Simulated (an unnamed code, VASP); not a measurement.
One calculation of In3GaSbN, two programs

```
In Ga Sb N
1.0
     3.08392   -3.88435    0.00000
     3.08392    3.88435    0.00000
     0.00000    0.00000    6.18755
In Ga Sb N
3 1 1 1
Direct
  0.24073 0.75927 0.50000
  0.75927 0.24073 0.50000
  0.00000 0.00000 0.00000
  0.50000 0.50000 0.00000
  0.50000 0.50000 0.50000
  0.00000 0.00000 0.50000
```

Alike in both runs: task single point; functional PBE; k mesh 4 × 4 × 4; occupations gaussian, width 0.1 eV; no spin polarisation.

```csv
,VASP,unnamed code
version,VASP 6.6.1,unnamed code
potentials or method,"VASP PAW PBE potentials, release 64 (In_d, Ga_d, Sb, N)","scalar-relativistic, plane waves, PAW"
plane-wave cutoff (eV),520,420
valence electrons in the cell,62,72
```

The unnamed code gave:

- gap on the k mesh at the Fermi level (eV): none
- rms of the force components (eV/Å): 5.576

**Question.** Which values does VASP return?

**Answer.** gap on the k mesh at the Fermi level (eV): none; rms of the force components (eV/Å): 5.436.

Atom by atom the forces differ by 0.139 eV/Å (rms over components). A gap of «none» marks a metal or a gap that the smearing closes. With one functional, cell and mesh, what is left measures potentials, basis and numerics. VASP's potentials hold 62 valence electrons a cell and the unnamed code's 72, so a difference there can come from the potentials and not from the codes.

Neither program's run includes spin-orbit coupling.

How long it took:

|  | VASP | unnamed code |
| --- | --- | --- |
| wall time | not given | 12 s |
| run on | 1 core | 1 thread |
| processor | Intel Xeon Platinum 8488C (Sapphire Rapids) | Intel Xeon at 2.7 GHz |
| launch command | `mpirun -np 1 vasp_std > vasp.out` | `dft run input.yaml --threads 1 --pin off --max-ram 2560MiB --backend cpu --events-out ev --progress --plain --runs-dir out` |

Each run was timed once on a host shared with other jobs, which can slow it. A run may also have computed things that aren't shown. The unnamed code was a development build.
